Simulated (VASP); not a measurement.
# Al2O3 in VASP: a series of runs, part 2 of 2

VASP 6.6.1. Earlier steps stand in the parts before.

**4. Single point, LDA (atoms displaced along several vibrational modes)**

INCAR reads:

```
  ALGO = Normal
  EDIFF = 1E-6
  ENCUT = 600
  GGA_COMPAT = F
  ISIF = 2
  ISMEAR = 0
  LASPH = T
  LCHARG = T
  LELF = T
  LREAL = F
  LVHAR = T
  LWAVE = F
  NBANDS = 35
  NELM = 120
  PREC = Accurate
  SIGMA = 0.05
```

KPOINTS reads:

```
k-points
0
Gamma
  6 6 6
```

POSCAR reads:

```
Al2O3
1.0
    2.3644468718      1.3651140379      4.2965541833
   -2.3644468718      1.3651140379      4.2965541833
    0.0000000000     -2.7302280758      4.2965541833
Al O
4 6
Direct
    0.8502487124      0.8494674299      0.8472936106
    0.6505403017      0.6497456163      0.6527043290
    0.1497512876      0.1505325701      0.1527063894
    0.3494596983      0.3502543837      0.3472956710
    0.0569533191      0.4429808914      0.7500245985
    0.7405801993      0.0704710160      0.4547225579
    0.4295595538      0.7593952022      0.0453126619
    0.9430466809      0.5570191086      0.2499754015
    0.2594198007      0.9295289840      0.5452774421
    0.5704404462      0.2406047978      0.9546873381
```

Potentials or basis: VASP PAW LDA potentials, release 64 (Al, O).

The run is started by

```console
$ cat potpaw_LDA.64/Al/POTCAR potpaw_LDA.64/O/POTCAR > POTCAR
$ mpirun -np 1 vasp_std > vasp.out
```

OUTCAR:

```text
EDIFF = 1E-6
   ENCUT = 600
   ISIF = 2
   ISMEAR = 0
   LASPH = T
   LREAL = F
   NELM = 120
   PREC = Accurate

 ion  position               nearest neighbor table
   1  0.850  0.849  0.847-  10 1.85   8 1.86   9 1.87   6 1.89   5 1.93   7 1.99   2 2.55   3 2.75
                             3 2.76   3 2.77   2 3.23   2 3.23   2 3.25
   2  0.651  0.650  0.653-   9 1.85   8 1.86  10 1.87   7 1.89   5 1.93   6 1.99   1 2.55   4 2.75
                             4 2.76   4 2.77   1 3.23   1 3.23   1 3.25
   3  0.150  0.151  0.153-   7 1.85   5 1.86   6 1.87   9 1.89   8 1.93  10 1.99   4 2.55   1 2.75
                             1 2.76   1 2.77   4 3.23   4 3.23   4 3.25
   4  0.349  0.350  0.347-   6 1.85   5 1.86   7 1.87  10 1.89   8 1.93   9 1.99   3 2.55   2 2.75
                             2 2.76   2 2.77   3 3.23   3 3.23   3 3.25
   5  0.057  0.443  0.750-   3 1.86   4 1.86   2 1.93   1 1.93
   6  0.741  0.070  0.455-   4 1.85   3 1.87   1 1.89   2 1.99
   7  0.430  0.759  0.045-   3 1.85   4 1.87   2 1.89   1 1.99
   8  0.943  0.557  0.250-   1 1.86   2 1.86   4 1.93   3 1.93
   9  0.259  0.930  0.545-   2 1.85   1 1.87   3 1.89   4 1.99
  10  0.570  0.241  0.955-   1 1.85   2 1.87   4 1.89   3 1.99

  LATTYP: Found a trigonal (rhomboedric) cell.
 ALAT       =     5.0906309232
 COS(alpha) =     0.5685346809

  Lattice vectors:

 A1 = (   2.3644468718,   1.3651140379,   4.2965541833)
 A2 = (  -2.3644468718,   1.3651140379,   4.2965541833)
 A3 = (   0.0000000000,  -2.7302280758,   4.2965541833)

Analysis of symmetry for initial positions (statically):
=====================================================================
 Subroutine PRICEL returns:
 Original cell was already a primitive cell.

 Routine SETGRP: Setting up the symmetry group for a
 trigonal (rhombohedral) supercell.

 Subroutine GETGRP returns: Found  2 space group operations
 (whereof  2 operations were pure point group operations)
 out of a pool of 12 trial point group operations.

The static configuration has the point symmetry S_2 .

Analysis of symmetry for dynamics (positions and initial velocities):
=====================================================================
 Subroutine PRICEL returns:
 Original cell was already a primitive cell.

 Routine SETGRP: Setting up the symmetry group for a
 trigonal (rhombohedral) supercell.

 Subroutine GETGRP returns: Found  2 space group operations
 (whereof  2 operations were pure point group operations)
 out of a pool of 12 trial point group operations.

The dynamic configuration has the point symmetry S_2 .

 Subroutine INISYM returns: Found  2 space group operations
 (whereof  2 operations are pure point group operations),
 and found     1 'primitive' translations

----------------------------------------------------------------------------------------

                                     Primitive cell

  volume of cell :      83.2089

  direct lattice vectors                    reciprocal lattice vectors
     2.364446872  1.365114038  4.296554183     0.211465948  0.122089922  0.077581550
    -2.364446872  1.365114038  4.296554183    -0.211465948  0.122089922  0.077581550
     0.000000000 -2.730228076  4.296554183     0.000000000 -0.244179844  0.077581550

[... 81 lines left out ...]
   k-points           NKPTS =    112   k-points in BZ     NKDIM =    112   number of bands    NBANDS=     35
   number of dos      NEDOS =    301   number of ions     NIONS =     10
   total plane-waves  NPLWV =  74088
   dimension x,y,z NGX =    42 NGY =   42 NGZ =   42
   dimension x,y,z NGXF=    84 NGYF=   84 NGZF=   84
   ions per type =               4   6
   NGX,Y,Z   is equivalent  to a cutoff of  13.72, 13.72, 13.72 a.u.
   NGXF,Y,Z  is equivalent  to a cutoff of  27.43, 27.43, 27.43 a.u.
 SYSTEM =  unknown system
   PREC   = accura    normal or accurate (medium, high low for compatibility)
   ISTART =      0    job   : 0-new  1-cont  2-samecut
   ICHARG =      2    charge: 1-file 2-atom 10-const
   ISPIN  =      1    spin polarized calculation?
   LNONCOLLINEAR =      F non collinear calculations
   LSORBIT =      F    spin-orbit coupling
   LASPH  =      T    aspherical Exc in radial PAW
   ENCUT  =  600.0 eV  44.10 Ry    6.64 a.u.  10.17 10.17 10.17*2*pi/ulx,y,z
   NELM   =    120;   NELMIN=  2; NELMDL= -5     # of ELM steps
   EDIFF  = 0.1E-05   stopping-criterion for ELM
   LREAL  =      F    real-space projection
   EDIFFG = 0.1E-04   stopping-criterion for IOM
   NSW    =      0    number of steps for IOM
   IBRION =     -1    ionic relax: 0-MD 1-quasi-New 2-CG
   NFREE  =      0    steps in history (QN), initial steepest desc. (CG)
   ISIF   =      2    stress and relaxation
   ISYM   =      2    0-nonsym 1-usesym 2-fastsym
   POTIM  = 0.5000    time-step for ionic-motion
   TEBEG  =    0.0;   TEEND  =   0.0 temperature during run
   PSTRESS=    0.0 pullay stress
   NELECT =      48.0000    total number of electrons
   NUPDOWN=      -1.0000    fix difference up-down
   EMIN   =  10.00;   EMAX   =-10.00  energy-range for DOS
   EFERMI =   0.00;   METHOD = LEGACY
   ISMEAR =     0;   SIGMA  =   0.05  broadening in eV -4-tet -1-fermi 0-gaus
   EFERMI_NEDOS =   21; number of points for ismear=-14 and -15
   IALGO  =     38    algorithm
   IMIX   =      4    mixing-type and parameters
     AMIX     =   0.40;   BMIX     =  1.00
     AMIX_MAG =   1.60;   BMIX_MAG =  1.00
  volume/ion in A,a.u.               =       8.32        56.15
  Fermi-wavevector in a.u.,A,eV,Ry     =   1.362799  2.575317 25.269038  1.857222
  Thomas-Fermi vector in A             =   2.489258
   LORBIT       =      0    0 simple, 1 ext, 2 COOP (PROOUT), +10 PAW based schemes
   GGA     = CA    functional components
   LHFCALC =     F    Hartree Fock is set to
   AEXX    =    0.0000 exact exchange contribution
   IVDW    =     0    specifies the selected vdW correction
   LEPSILON=     F    determine dielectric tensor
   LRPA    =     F    only Hartree local field effects (RPA)
 non-spin polarized calculation
 Gauss-broadening in eV      SIGMA  =   0.05
  energy-cutoff  :      600.00
  volume of cell :       83.21
 maximum number of plane-waves:      2799
 NGX is ok and might be reduce to    42
   NGX = 21   NGY = 21   NGZ = 21

 number of electron      47.9999999 magnetization

 Free energy of the ion-electron system (eV)
  ---------------------------------------------------
  ext. energy  EPLUGINS =         0.00000000
  ---------------------------------------------------
  free energy    TOTEN  =       -82.92850447 eV

  energy without entropy =      -82.92850447  energy(sigma->0) =      -82.92850447

 E-fermi :   6.4869     XC(G=0): -12.2664

 val. band max:        6.1872712005   @ k =   0.0000   0.0000   0.0000
 cond. band min:      12.5110617692   @ k =   0.0000   0.0000   0.0000
 fundamental gap:      6.3237905687
 Fermi energy:         6.4868999473

 k-point     1 :       0.0000    0.0000    0.0000
  band No.  band energies     occupation
      1     -13.1562      2.00000
      2     -10.6322      2.00000
      3     -10.3824      2.00000
      4     -10.2664      2.00000
      5      -9.9999      2.00000
      6      -9.9725      2.00000
[... 901 lines left out ...]
     34      18.9808      0.00000
     35      19.4627      0.00000

 [... further k-points ...]

------------------------ aborting loop because EDIFF is reached ----------------------------------------

  FORCE on cell =-STRESS in cart. coord.  units (eV):
  Direction    XX          YY          ZZ          XY          YZ          ZX
  --------------------------------------------------------------------------------------
  -------------------------------------------------------------------------------------
  Total       -1.2746078      0.6986478      1.7081592      0.0012069     -0.2270113      0.0015350
  in kB      -24.5424056     13.4523721     32.8903790      0.0232393     -4.3710728      0.0295568
  external PRESSURE =       7.2667818 kB  Pullay stress =       0.0000000 kB

 VOLUME and BASIS-vectors are now :
 -----------------------------------------------------------------------------
  energy-cutoff  :      600.00
  volume of cell :       83.21
      direct lattice vectors                 reciprocal lattice vectors
     2.364446872  1.365114038  4.296554183     0.211465948  0.122089922  0.077581550
    -2.364446872  1.365114038  4.296554183    -0.211465948  0.122089922  0.077581550
     0.000000000 -2.730228076  4.296554183     0.000000000 -0.244179844  0.077581550

 POSITION                                       TOTAL-FORCE (eV/Angst)
 -----------------------------------------------------------------------------------
      0.00185      0.00700     10.94337        -0.012518     -0.141663      0.781599
      0.00188     -0.00699      8.39113        -0.013384      0.141109     -0.781622
     -0.00185     -0.00700      1.94630         0.012518      0.141663     -0.781599
     -0.00188      0.00699      4.49853         0.013384     -0.141109      0.781622
     -0.91274     -1.36527      5.37052        -0.097425      0.001299      0.001761
      1.58444     -0.13432      5.43847         0.409270      0.232377     -0.603060
     -0.77988      1.49934      5.30310         0.408614     -0.230981      0.601300
      0.91274      1.36527      7.51915         0.097425     -0.001299     -0.001761
     -1.58444      0.13432      7.45120        -0.409270     -0.232377      0.603060
      0.77988     -1.49934      7.58657        -0.408614      0.230981     -0.601300
 -----------------------------------------------------------------------------------
    total drift:                               -0.000000      0.000000      0.000000

  FREE ENERGIE OF THE ION-ELECTRON SYSTEM (eV)
  ---------------------------------------------------
  free  energy   TOTEN  =       -82.9285044739 eV

  energy  without entropy=      -82.9285044739  energy(sigma->0) =      -82.92850447
```

It took 9.9 min on 1 thread of Oxide Virtual Turin-like, shared host; peak memory 0.37 GiB.

Results:

| Item | Value |
| --- | --- |
| Free energy | -82.9285 eV |
| Pressure | 0.7 GPa |
| Largest force | 0.794 eV/Å |
| Band gap on the k mesh | 6.32 eV |

Forces on the atoms (eV/Å):
```
Al  -0.013 -0.142  0.782
Al  -0.013  0.141 -0.782
Al   0.013  0.142 -0.782
Al   0.013 -0.141  0.782
O   -0.097  0.001  0.002
O    0.409  0.232 -0.603
O    0.409 -0.231  0.601
O    0.097 -0.001 -0.002
O   -0.409 -0.232  0.603
O   -0.409  0.231 -0.601
```

Levels at points of the mesh, in eV from the valence-band top:
| k point | band 22 | band 23 | band 24 | band 25 | band 26 | band 27 |
| --- | --- | --- | --- | --- | --- | --- |
| (0.00, 0.00, 0.00) | -0.27 | -0.24 | 0.00 | 6.32 | 8.93 | 10.67 |
| (0.50, 0.00, 0.00) | -0.96 | -0.44 | -0.40 | 9.36 | 9.45 | 9.50 |
| (0.00, 0.50, 0.00) | -0.96 | -0.44 | -0.40 | 9.36 | 9.45 | 9.50 |
| (0.00, 0.00, 0.50) | -1.19 | -0.39 | -0.39 | 9.38 | 9.38 | 9.73 |
| (0.50, 0.50, 0.00) | -1.10 | -0.94 | -0.36 | 9.41 | 9.48 | 9.97 |
| (0.50, 0.00, 0.50) | -1.11 | -0.87 | -0.31 | 9.34 | 9.70 | 9.91 |
| (0.00, 0.50, 0.50) | -1.11 | -0.87 | -0.31 | 9.34 | 9.70 | 9.91 |
| (0.50, 0.50, 0.50) | -0.58 | -0.47 | -0.47 | 8.65 | 8.65 | 10.98 |

Caveat: the cell differs from its parent crystal (atoms displaced along several vibrational modes); the stress differs along the axes, from -2 to 3 GPa.

**5. Summary**

```csv
cell,gap on the mesh (eV),pressure (GPa),largest force (eV/Å)
"as given, atomic positions A",6.32,0.9,0.77
"as given, atomic positions B",6.38,0.6,0.24
"as given, atomic positions C",6.32,0.7,0.79
```

Alike in all rows: task single point; level LDA; potentials or basis VASP PAW LDA potentials, release 64 (Al, O); no spin polarisation; k mesh 6 × 6 × 6; cutoff (eV) 600; smearing gaussian 0.05 eV.

Caveats: the stress differs along the axes, from -2 to 3 GPa (at least some runs).

Absolute energies hang on the potentials; compare differences alone.
